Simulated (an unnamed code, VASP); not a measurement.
## Te: VASP beside the unnamed code

The input INCAR:

```
AGGAC    = 1.0          
AGGAX    = 1.0          
ALDAC    = 0.0          
ALDAX    = 1.0          
ALGO     = Normal         # electronic algorithm
EDIFF    = 1E-6           # SCF threshold, eV
ENCUT    = 500            # plane-wave cutoff, eV
GGA      = B5             # functional
GGA_COMPAT= False        
ISIF     = 2              # what is computed and relaxed
ISMEAR   = -1             # smearing method
LASPH    = True           # aspherical terms in the spheres
LCHARG   = True           # write CHGCAR
LELF     = True           # ELF
LREAL    = False          # projectors in reciprocal space
LVHAR    = True         
LWAVE    = False          # write WAVECAR
NBANDS   = 13             # bands
NELM     = 120            # most SCF steps
PREC     = Accurate       # precision mode
SIGMA    = 0.1            # smearing width, eV
```

File KPOINTS:

```
k-points
0
Gamma
  10 10 8
```

The input POSCAR:

```
Te
1.0
    4.2476259757      0.0000000000      0.0000000000
   -2.1238129878      3.6785520007      0.0000000000
    0.0000000000      0.0000000000      4.3588683740
Te
2
Direct
    0.3333333333      0.6666666667      0.2500000000
    0.6666666667      0.3333333333      0.7500000000
```

Input for the unnamed code:

```yaml
crystal:
  lattice:
    - [4.2476259757, 0.0, 0.0]
    - [-2.1238129878, 3.6785520007, 0.0]
    - [0.0, 0.0, 4.358868374]
  atoms:
    - { symbol: Te, position: [0.3333333333, 0.6666666667, 0.25] }
    - { symbol: Te, position: [0.6666666667, 0.3333333333, 0.75] }
hamiltonian:
  xc: blyp
  pseudopotentials:
    kind: paw
    paw:
      Te: "pseudopotentials/Te.paw"
basis:
  ecutwfc: 420
  fft_grid_basis: typed
kpoints:
  mp_grid: { grid: [10, 10, 8], shift: [0, 0, 0] }
magnetization:
  spin_polarized: false
scf:
  occupations: { method: fermi_dirac, width: 0.1 }
  lower_state_search: "off"
output:
  stress: true
```

Alike in both runs: task single point; functional BLYP; k mesh 10 × 10 × 8; occupations fermi-dirac, width 0.1 eV; no spin polarisation.

|  | VASP | unnamed code |
| --- | --- | --- |
| version | VASP 6.6.1 | unnamed code |
| potentials or method | VASP PAW PBE potentials, release 64 (Te) | plane waves (420 eV) with PAW, scalar-relativistic |
| plane-wave cutoff (eV) | 500 | 420 |
| valence electrons in the cell | 12 | 32 |

|  | VASP | unnamed code | unnamed code less VASP |
| --- | --- | --- | --- |
| pressure (GPa) | 1.6 | 1.5 | -0.13 |
| traceless stress, the component that is largest in VASP (GPa) | 0.45 | 0.39 | -0.063 |

VASP's potentials were made for PBE, not for BLYP. VASP's potentials hold 12 valence electrons a cell and the unnamed code's 32, so a difference there can come from the potentials and not from the codes.

Spin-orbit coupling is off throughout.

Time and hardware:

- unnamed code: 2.3 s of wall time on 2 threads of an Arm Neoverse V2.

Each time is that of a single run on a host shared with other jobs, which can slow it. A time includes anything else that the run computed. The unnamed code was a development build. These times show the scale of the cost.
